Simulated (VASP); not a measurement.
Se, 3 atoms in the cell. The structure is trigonal, space group P3_221 (No. 154). The conventional cell has a = 4.355 Å, b = 4.355 Å, c = 4.949 Å, α = 90.00°, β = 90.00°, γ = 120.00°. Se (site symmetry 2) has 2 Se at 2.32 Å within 3.1 Å. 

```yaml
Program: VASP 6.6.1
Task: single point
Functional: r2SCAN
Dispersion: D3(BJ)
Potentials_or_basis: VASP PAW PBE potentials, release 64 (Se)
Cutoff: 550 eV
k_mesh: 4 × 4 × 3
Occupations: gaussian, width 0.01 eV
Spin: no spin polarisation
Dipole_correction: no
Further_INCAR_settings: ALGO = Normal; EDIFF = 1e-06; NBANDS = 16
```

Potentials or basis: VASP PAW PBE potentials, release 64 (Se).

Launch:

```sh
$ cat potpaw_PBE.64/Se/POTCAR > POTCAR
$ cp INCAR.step1 INCAR
$ mpirun -np 1 vasp_std > vasp.out
$ cp INCAR.step2 INCAR
$ mpirun -np 1 vasp_std > vasp.out
```

Hardware: 1 thread of Intel Xeon 8481C, on a shared host.

Task: Estimate the wall time of this run.

Result: Wall time 91 s on 1 thread of Intel Xeon 8481C, on a shared host, peak memory 0.23 GiB. Counts: k points 9.
